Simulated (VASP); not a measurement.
NbW (an interface model): single point with PBE

NbW (an interface model):

```
CELL_PARAMETERS angstrom
2.86747 0.00000 0.00000
-0.95582 2.70348 0.00000
0.00000 0.00000 31.78757
ATOMIC_POSITIONS crystal
Nb 0.00000 0.00000 0.31459
Nb 0.49813 0.50187 0.38516
Nb 0.00378 0.99622 0.46011
W 0.50550 0.49450 0.53001
W 0.00392 0.99608 0.59814
W 0.50300 0.49700 0.66335
```

```yaml
Program: VASP 6.6.1
Task: single point
Functional: PBE
Potentials_or_basis: VASP PAW PBE potentials, release 64 (Nb_sv, W_sv)
Cutoff: 400 eV
k_mesh: 8 × 8 × 1
Occupations: methfessel-paxton, width 0.1 eV
Spin: no spin polarisation
```

```
Largest force          : 0.092 eV/Å
Band gap on the k mesh : zero (an odd number of electrons rules out a gap without spin polarisation)
```

Forces in eV/Å, atoms in the order of the input:
```
Nb  -0.020  0.014 -0.017
Nb   0.062 -0.044  0.040
Nb  -0.024  0.017 -0.087
W   -0.041  0.029 -0.039
W    0.011 -0.008  0.062
W    0.012 -0.009  0.041
```

Levels at points of the mesh, in eV from the Fermi level:
| k point | band 38 | band 39 | band 40 | band 41 | band 42 | band 43 |
| --- | --- | --- | --- | --- | --- | --- |
| (0.00, 0.00, 0.00) | -0.54 | -0.41 | -0.08 | 0.06 | 0.09 | 0.47 |
| (0.50, 0.00, 0.00) | -0.78 | 0.34 | 0.38 | 0.97 | 1.67 | 1.74 |
| (0.50, 0.50, 0.00) | -0.12 | 0.90 | 1.24 | 1.24 | 1.62 | 2.09 |

Wall time 7.8 min on 1 thread of Intel(R) Xeon(R) Platinum 8488C (Sapphire Rapids), with other jobs on the host, peak memory 0.35 GiB.

Caveat: spin-orbit coupling is left out, which moves the levels of the heavy elements.
